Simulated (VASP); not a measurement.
Set up this calculation in VASP 6.6.1, as the native input.

* Task: single point
* Functional: PBE
* Potentials or basis: VASP PAW PBE potentials, release 64 (Li_sv, B)
* Cutoff: 520 eV
* k mesh: 12 × 12 × 6
* Occupations: gaussian, width 0.1 eV
* Spin: no spin polarisation
* Dipole correction: no
* Further INCAR settings: ALGO = Normal; EDIFF = 1e-06; NBANDS = 26

The structure of Li2B3 lies in POSCAR:

```
Li2B3
1.0
    5.7194830272     -1.4587623753     -0.0348544830
    5.7194830272      1.4587623753     -0.0348544830
   -0.5777128515      0.0000000000      6.4582877741
Li B
4 6
Direct
    0.3221142048      0.3221142048      0.8371202789
    0.6778857952      0.6778857952      0.1628797211
    0.9525645013      0.9525645013      0.2609539853
    0.0474354987      0.0474354987      0.7390460147
    0.4305543778      0.4305543778      0.5360819608
    0.5694456222      0.5694456222      0.4639180392
    0.8550614055      0.8550614055      0.5756905253
    0.1449385945      0.1449385945      0.4243094747
    0.2921288328      0.2921288328      0.4250410626
    0.7078711672      0.7078711672      0.5749589374
```

The cell was generated, and may not be a known phase.

The input as run:

INCAR

```
  PREC = Accurate
  ENCUT = 520
  EDIFF = 1E-6
  ISMEAR = 0
  SIGMA = 0.1
  LREAL = False
  LASPH = True
  NELM = 100
  ALGO = Normal
  ISIF = 2
  LWAVE = False
  LCHARG = False
  GGA = PE
  NBANDS = 26
```

KPOINTS

```
Automatic mesh
0
Gamma
  12 12 6
```

Potentials or basis: VASP PAW PBE potentials, release 64 (Li_sv, B).

The run is started by

```sh
$ cat potpaw_PBE.64/Li_sv/POTCAR potpaw_PBE.64/B/POTCAR > POTCAR
$ mpirun -np 1 vasp_std > vasp.out
```

It gave:

```
Largest force          : 0.004 eV/Å
Band gap on the k mesh : zero (bands 15 and 16 overlap by 1.06 eV)
```

Wall time 8.1 min on 1 thread of Intel(R) Xeon(R) 6975P-C (Granite Rapids), on a shared host, peak memory 0.65 GiB.
